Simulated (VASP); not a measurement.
Al2GaP3, 12 atoms in the cell. It takes space group P31m (No. 157, trigonal). Conventional cell: a = 6.725 Å, b = 6.725 Å, c = 6.391 Å, α = 90.00°, β = 90.00°, γ = 120.00°. Within 3.1 Å of Al (site symmetry 3m) lie 4 P at 2.38 to 2.39 Å. Al (site symmetry m) has 4 P at 2.38 to 2.39 Å within 3.1 Å. Ga (site symmetry 3) has 4 P at 2.39 Å within 3.2 Å. Within 3.1 Å of P (site symmetry 3) lie 3 Al at 2.38 Å and 1 Ga at 2.39 Å. P (site symmetry 3m) has 4 Al at 2.38 to 2.39 Å within 3.1 Å. Within 3.1 Å of P (site symmetry m) lie 2 Al at 2.38 to 2.39 Å and 2 Ga at 2.39 Å. 

```yaml
Program: VASP 6.6.1
Task: single point
Functional: PBE
Potentials_or_basis: VASP PAW PBE potentials, release 64 (Al, Ga_d, P)
Cutoff: 520 eV
k_mesh: 3 × 3 × 4
Occupations: gaussian, width 0.1 eV
Spin: no spin polarisation
Dipole_correction: no
Further_INCAR_settings: ALGO = Normal; EDIFF = 1e-06; NBANDS = 46
```

Potentials or basis: VASP PAW PBE potentials, release 64 (Al, Ga_d, P).

Command:

```bash
$ cat potpaw_PBE.64/Al/POTCAR potpaw_PBE.64/Ga_d/POTCAR potpaw_PBE.64/P/POTCAR > POTCAR
$ mpirun -np 1 vasp_std > vasp.out
```

Hardware: 1 thread of AMD EPYC 7R13 Processor (Zen 3), on a shared host.

Q: How long does it take, and how much memory?

A: Run time: 110 s on 1 thread of AMD EPYC 7R13 Processor (Zen 3), on a shared host, peak memory 0.35 GiB. Counts: scf iterations 14, k points 10.
